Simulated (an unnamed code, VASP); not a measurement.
**Two plane-wave programs on ZrNbSe3**

INCAR

```
PREC     = Accurate       # precision mode
ENCUT    = 600            # plane-wave cutoff, eV
EDIFF    = 1E-7           # SCF threshold, eV
ISMEAR   = 0              # smearing method
SIGMA    = 0.1            # smearing width, eV
LREAL    = F              # projectors in reciprocal space
LASPH    = T              # aspherical terms in the spheres
NELM     = 150            # most SCF steps
ALGO     = Normal         # electronic algorithm
ISIF     = 3              # what is computed and relaxed
LWAVE    = F              # write WAVECAR
LCHARG   = F              # write CHGCAR
ISPIN    = 2              # spin polarisation
MAGMOM   = 1.7 0.6 -0.06 -0.06 -0.06 # initial moments
LORBIT   = 11             # projections on sites
LMAXMIX  = 4              # l up to which the mixer works
GGA      = PE             # functional
IBRION   = 2              # ionic algorithm
NSW      = 90             # ionic steps
EDIFFG   = -0.04          # ionic threshold
```

KPOINTS

```
regular mesh
0
Gamma
  4 4 4
```

File POSCAR:

```
ZrNbSe3
1.0
    4.6842491800      0.0000000000      0.0000000000
    0.0000000000      4.6842491800      0.0000000000
    0.0000000000      0.0000000000      4.6842491800
Zr Nb Se
1 1 3
Direct
    0.5000000000      0.5000000000      0.5000000000
    0.0000000000      0.0000000000      0.0000000000
    0.5000000000      0.0000000000      0.0000000000
    0.0000000000      0.0000000000      0.5000000000
    0.0000000000      0.5000000000      0.0000000000
```

Input for the unnamed code:

```yaml
crystal:
  lattice:
    - [4.68424918, 0.0, 0.0]
    - [0.0, 4.68424918, 0.0]
    - [0.0, 0.0, 4.68424918]
  atoms:
    - { symbol: Zr, position: [0.5, 0.5, 0.5] }
    - { symbol: Nb, position: [0.0, 0.0, 0.0] }
    - { symbol: Se, position: [0.5, 0.0, 0.0] }
    - { symbol: Se, position: [0.0, 0.0, 0.5] }
    - { symbol: Se, position: [0.0, 0.5, 0.0] }
basis:
  ecutwfc: 420
kpoints:
  mp_grid: { grid: [4, 4, 4] }
hamiltonian:
  xc: pbe
scf:
  occupations: { method: gaussian, width: 0.1 }
  lower_state_search: "off"
output:
  forces: true
  stress: true
  eigenvalues: true
  populations: true
magnetization:
  spin_polarized: true
relax:
  adjacent_minimum: "off"
  f_tol: 0.04
  max_steps: 70
  cell: { stress_tol: 0.4 }
```

Change from the starting cell: species swapped into the KMnF3 type (Pm-3m, No. 221).

Alike in both runs: task relaxation of cell and atoms; functional PBE; k mesh 4 × 4 × 4; occupations gaussian, width 0.1 eV; collinear spin.

|  | VASP | unnamed code |
| --- | --- | --- |
| version | VASP 6.6.1 | unnamed code |
| potentials or method | VASP PAW PBE potentials, release 64 (Zr_sv, Nb_sv, Se) | scalar-relativistic, plane waves, PAW |
| plane-wave cutoff (eV) | 600 | 420 |
| valence electrons in the cell | 43 | 73 |

|  | VASP | unnamed code | unnamed code less VASP |
| --- | --- | --- | --- |
| gap on the k mesh at the Fermi level, each at its own relaxed structure (eV) | none | none | - |
| net moment per atom (μB) | 0.52 | 0.52 | 0.000 |
| size of the moment on the site where the two differ most (μB) | 1.31 | 1.54 | +0.236 |
| relaxed volume (Å³/atom) | 25.06 | 25.01 | -0.049 |
| relaxed length of the cell vector where the two differ most in proportion (Å) | 5.004 | 5.001 | -0.0033 |

Site moments also hang on the region over which each program counts them. A gap of «none» marks a metal or a gap that the smearing closes. VASP's potentials hold 43 valence electrons a cell and the unnamed code's 73, so a difference there can come from the potentials and not from the codes. The unnamed code's warnings: no starting moments.

Noted on VASP's run: the volume moved by over 15 %; too few bands were computed for a metal, which touches its energy and stress.

How long it took:

- unnamed code: 41 s of wall time on 1 thread of an Arm Neoverse V2, started by `dft run input.yaml --threads 1 --pin off --max-ram 2560MiB --backend cpu --events-out ev --progress --plain --runs-dir out`.

Each time is that of a single run on a shared host, so it is rough. The unnamed code's time covers its whole relaxation, of 5 steps. The unnamed code was a development build.
